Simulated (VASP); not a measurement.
# Ni (Fm-3m) in VASP: a series of runs, part 2 of 2

VASP 6.6.1.

### Step 6. Single point, revPBE (volume scaled by 1.12)

Contents of INCAR:

```
PREC     = Accurate       # precision mode
ENCUT    = 520            # plane-wave cutoff, eV
EDIFF    = 1E-6           # SCF threshold, eV
ISMEAR   = -1             # smearing method
SIGMA    = 0.1            # smearing width, eV
LREAL    = F              # projectors in reciprocal space
LASPH    = T              # aspherical terms in the spheres
NELM     = 80             # most SCF steps
ALGO     = Normal         # electronic algorithm
ISIF     = 2              # what is computed and relaxed
LWAVE    = F              # write WAVECAR
LCHARG   = T              # write CHGCAR
GGA      = RE             # functional
LELF     = T              # ELF
LVHAR    = T            
NBANDS   = 11             # bands
```

Contents of KPOINTS:

```
regular mesh
0
Gamma
  25 25 25
```

Contents of POSCAR:

```
Ni
1.0
    0.0000000000      1.8373302588      1.8373302588
    1.8373302588      0.0000000000      1.8373302588
    1.8373302588      1.8373302588      0.0000000000
Ni
1
Direct
    0.0000000000      0.0000000000      0.0000000000
```

Potentials or basis: VASP PAW PBE potentials, release 64 (Ni).

On the command line:

```console
> cat potpaw_PBE.64/Ni/POTCAR > POTCAR
> mpirun -np 1 vasp_std > vasp.out
```

OUTCAR:

```text
PREC = Accurate
   ENCUT = 520
   EDIFF = 1E-6
   ISMEAR = -1
   LREAL = F
   LASPH = T
   NELM = 80
   ISIF = 2
   GGA = RE

 ion  position               nearest neighbor table
   1  0.000  0.000  0.000-

  LATTYP: Found a face centered cubic cell.
 ALAT       =     3.6746605176

  Lattice vectors:

 A1 = (   0.0000000000,   1.8373302588,   1.8373302588)
 A2 = (   1.8373302588,   0.0000000000,   1.8373302588)
 A3 = (   1.8373302588,   1.8373302588,   0.0000000000)

Analysis of symmetry for initial positions (statically):
=====================================================================
 Subroutine PRICEL returns:
 Original cell was already a primitive cell.

 Routine SETGRP: Setting up the symmetry group for a
 face centered cubic supercell.

 Subroutine GETGRP returns: Found 48 space group operations
 (whereof 48 operations were pure point group operations)
 out of a pool of 48 trial point group operations.

The static configuration has the point symmetry O_h .

Analysis of symmetry for dynamics (positions and initial velocities):
=====================================================================
 Subroutine PRICEL returns:
 Original cell was already a primitive cell.

 Routine SETGRP: Setting up the symmetry group for a
 face centered cubic supercell.

 Subroutine GETGRP returns: Found 48 space group operations
 (whereof 48 operations were pure point group operations)
 out of a pool of 48 trial point group operations.

The dynamic configuration has the point symmetry O_h .

 Subroutine INISYM returns: Found 48 space group operations
 (whereof 48 operations are pure point group operations),
 and found     1 'primitive' translations

----------------------------------------------------------------------------------------

                                     Primitive cell

  volume of cell :      12.4049

  direct lattice vectors                    reciprocal lattice vectors
     0.000000000  1.837330259  1.837330259    -0.272133982  0.272133982  0.272133982
     1.837330259  0.000000000  1.837330259     0.272133982 -0.272133982  0.272133982
     1.837330259  1.837330259  0.000000000     0.272133982  0.272133982 -0.272133982

  length of vectors
     2.598377371  2.598377371  2.598377371     0.471349884  0.471349884  0.471349884

  position of ions in fractional coordinates (direct lattice)
     0.000000000  0.000000000  0.000000000

  ion indices of the primitive-cell ions
   primitive index   ion index
                 1           1

----------------------------------------------------------------------------------------

 KPOINTS: regular mesh

Automatic generation of k-mesh.
 Grid dimensions read from file:
 generate k-points for:   25   25   25

 Generating k-lattice:

  Cartesian coordinates                     Fractional coordinates (reciprocal lattice)
    -0.010885359  0.010885359  0.010885359     0.040000000  0.000000000  0.000000000
     0.010885359 -0.010885359  0.010885359     0.000000000  0.040000000  0.000000000
     0.010885359  0.010885359 -0.010885359     0.000000000  0.000000000  0.040000000

  Length of vectors
     0.018853995  0.018853995  0.018853995

  Shift w.r.t. Gamma in fractional coordinates (k-lattice)
     0.000000000  0.000000000  0.000000000

 Subroutine IBZKPT returns following result:
 ===========================================

 Found    455 irreducible k-points:

 Following reciprocal coordinates:
            Coordinates               Weight
  0.000000  0.000000  0.000000      1.000000
  0.040000  0.000000  0.000000      8.000000
  0.080000  0.000000  0.000000      8.000000
  0.120000  0.000000  0.000000      8.000000
  0.160000  0.000000  0.000000      8.000000
  0.200000  0.000000  0.000000      8.000000
[... 16 lines left out ...]
  0.400000  0.040000  0.000000     24.000000
  0.440000  0.040000  0.000000     24.000000
 [... further k-points ...]
   k-points           NKPTS =    455   k-points in BZ     NKDIM =    455   number of bands    NBANDS=     11
   number of dos      NEDOS =    301   number of ions     NIONS =      1
   total plane-waves  NPLWV =   8000
   dimension x,y,z NGX =    20 NGY =   20 NGZ =   20
   dimension x,y,z NGXF=    40 NGYF=   40 NGZF=   40
   ions per type =               1
   NGX,Y,Z   is equivalent  to a cutoff of  12.80, 12.80, 12.80 a.u.
   NGXF,Y,Z  is equivalent  to a cutoff of  25.59, 25.59, 25.59 a.u.
 SYSTEM =  unknown system
   PREC   = accura    normal or accurate (medium, high low for compatibility)
   ISTART =      0    job   : 0-new  1-cont  2-samecut
   ICHARG =      2    charge: 1-file 2-atom 10-const
   ISPIN  =      1    spin polarized calculation?
   LNONCOLLINEAR =      F non collinear calculations
   LSORBIT =      F    spin-orbit coupling
   LASPH  =      T    aspherical Exc in radial PAW
   ENCUT  =  520.0 eV  38.22 Ry    6.18 a.u.   4.83  4.83  4.83*2*pi/ulx,y,z
   NELM   =     80;   NELMIN=  2; NELMDL= -5     # of ELM steps
   EDIFF  = 0.1E-05   stopping-criterion for ELM
   LREAL  =      F    real-space projection
   EDIFFG = 0.1E-04   stopping-criterion for IOM
   NSW    =      0    number of steps for IOM
   IBRION =     -1    ionic relax: 0-MD 1-quasi-New 2-CG
   NFREE  =      0    steps in history (QN), initial steepest desc. (CG)
   ISIF   =      2    stress and relaxation
   ISYM   =      2    0-nonsym 1-usesym 2-fastsym
   POTIM  = 0.5000    time-step for ionic-motion
   TEBEG  =    0.0;   TEEND  =   0.0 temperature during run
   PSTRESS=    0.0 pullay stress
   NELECT =      10.0000    total number of electrons
   NUPDOWN=      -1.0000    fix difference up-down
   EMIN   =  10.00;   EMAX   =-10.00  energy-range for DOS
   EFERMI =   0.00;   METHOD = LEGACY
   ISMEAR =    -1;   SIGMA  =   0.10  broadening in eV -4-tet -1-fermi 0-gaus
   EFERMI_NEDOS =   21; number of points for ismear=-14 and -15
   IALGO  =     38    algorithm
   IMIX   =      4    mixing-type and parameters
     AMIX     =   0.40;   BMIX     =  1.00
     AMIX_MAG =   1.60;   BMIX_MAG =  1.00
  volume/ion in A,a.u.               =      12.40        83.71
  Fermi-wavevector in a.u.,A,eV,Ry     =   1.523623  2.879231 31.584945  2.321428
  Thomas-Fermi vector in A             =   2.632041
   LORBIT       =      0    0 simple, 1 ext, 2 COOP (PROOUT), +10 PAW based schemes
   GGA     = RE    functional components
   LHFCALC =     F    Hartree Fock is set to
   AEXX    =    0.0000 exact exchange contribution
   IVDW    =     0    specifies the selected vdW correction
   LEPSILON=     F    determine dielectric tensor
   LRPA    =     F    only Hartree local field effects (RPA)
 non-spin polarized calculation
  energy-cutoff  :      520.00
  volume of cell :       12.40
 maximum number of plane-waves:       343
   NGX =  9   NGY =  9   NGZ =  9

 number of electron      10.0000008 magnetization

 Free energy of the ion-electron system (eV)
  ---------------------------------------------------
  ext. energy  EPLUGINS =         0.00000000
  ---------------------------------------------------
  free energy    TOTEN  =        -4.98259639 eV

  energy without entropy =       -4.88552993  energy(sigma->0) =       -4.93406316

 E-fermi :   7.5816     XC(G=0): -12.4038

 val. band max:        7.5796800510   @ k =   0.4800   0.2400   0.0000
 cond. band min:       7.5818138428   @ k =  -0.3200   0.4000   0.2000
 fundamental gap:      0.0021337918
 Fermi energy:         7.5815825693

 k-point     1 :       0.0000    0.0000    0.0000
  band No.  band energies     occupation
      1      -0.3957      2.00000
      2       6.0358      2.00000
      3       6.0358      2.00000
      4       6.0358      2.00000
      5       6.9281      1.99710
      6       6.9281      1.99710
      7      30.2188      0.00000
      8      33.2307      0.00000
      9      33.2307      0.00000
     10      33.2307      0.00000
     11      35.8853      0.00000
[... 309 lines left out ...]
 k-point    24 :       0.4400    0.0400    0.0000
  band No.  band energies     occupation
      1       3.7278      2.00000
      2       6.0003      2.00000
      3       6.0493      2.00000
      4       6.7584      1.99947
      5       7.5016      1.37994
      6       7.6877      0.51407
      7      13.9895      0.00000
      8      28.6298      0.00000
      9      29.4820      0.00000
     10      30.3229      0.00000
     11      33.7626      0.00000

 [... further k-points ...]

------------------------ aborting loop because EDIFF is reached ----------------------------------------

  FORCE on cell =-STRESS in cart. coord.  units (eV):
  Direction    XX          YY          ZZ          XY          YZ          ZX
  --------------------------------------------------------------------------------------
  -------------------------------------------------------------------------------------
  Total       -1.2011494     -1.2011494     -1.2011494      0.0000000     -0.0000000      0.0000000
  in kB     -155.1371932   -155.1371932   -155.1371932      0.0000000     -0.0000000      0.0000000
  external PRESSURE =    -155.1371932 kB  Pullay stress =       0.0000000 kB

 VOLUME and BASIS-vectors are now :
 -----------------------------------------------------------------------------
  energy-cutoff  :      520.00
  volume of cell :       12.40
      direct lattice vectors                 reciprocal lattice vectors
     0.000000000  1.837330259  1.837330259    -0.272133982  0.272133982  0.272133982
     1.837330259  0.000000000  1.837330259     0.272133982 -0.272133982  0.272133982
     1.837330259  1.837330259  0.000000000     0.272133982  0.272133982 -0.272133982

 POSITION                                       TOTAL-FORCE (eV/Angst)
 -----------------------------------------------------------------------------------
      0.00000      0.00000      0.00000         0.000000      0.000000     -0.000000
 -----------------------------------------------------------------------------------
    total drift:                                0.000000      0.000000      0.000000

  FREE ENERGIE OF THE ION-ELECTRON SYSTEM (eV)
  ---------------------------------------------------
  free  energy   TOTEN  =        -4.9825963869 eV

  energy  without entropy=       -4.8855299287  energy(sigma->0) =       -4.93406316
```

It took 36 s on 1 thread of Intel Xeon Platinum 8375C at 2.90GHz (Ice Lake), shared host; peak memory 0.17 GiB.

Results:

| Property | Result |
| --- | --- |
| Free energy | -4.9826 eV |
| Pressure | -15.5 GPa |
| Band gap on the k mesh | zero (band 5 reaches 7.68 eV, above the bottom of band 6 at 6.90 eV) |

Levels at points of the mesh, in eV from the Fermi level:
| k point | band 2 | band 3 | band 4 | band 5 | band 6 | band 7 | band 8 | band 9 |
| --- | --- | --- | --- | --- | --- | --- | --- | --- |
| (0.00, 0.00, 0.00) | -1.55 | -1.55 | -1.55 | -0.65 | -0.65 | 22.64 | 25.65 | 25.65 |

Caveat: the PAW data sets were made with another functional, which shifts forces and pressure a little; the run has no spin polarisation. Spin polarisation is off, so any magnetic state and its effect on volume and gap are missing.

### Step 7. Summary

```tsv
spin	cell	k mesh	smearing	gap on the mesh (eV)	pressure (GPa)
off	a = 2.502 Å, angles 60.0°, 1 atom	25 × 25 × 25	fermi-dirac 0.1 eV	none	0.3
collinear, ferromagnetic start	a = 2.506 Å, angles 60.0°, 1 atom	15 × 15 × 15	fermi-dirac 0.05 eV	none	0.1
off	a = 2.535 Å, angles 60.0°, 1 atom	25 × 25 × 25	fermi-dirac 0.1 eV	none	-6.3
off	a = 2.567 Å, angles 60.0°, 1 atom	25 × 25 × 25	fermi-dirac 0.1 eV	none	-11.5
off	a = 2.598 Å, angles 60.0°, 1 atom	25 × 25 × 25	fermi-dirac 0.1 eV	none	-15.5
```

Alike in all rows: task single point; level revPBE; potentials or basis VASP PAW PBE potentials, release 64 (Ni); cutoff (eV) 520.

Caveats: the PAW data sets were made with another functional, which shifts forces and pressure a little.

Total energies depend on the potentials used, so only differences within one code and one set of settings carry meaning.
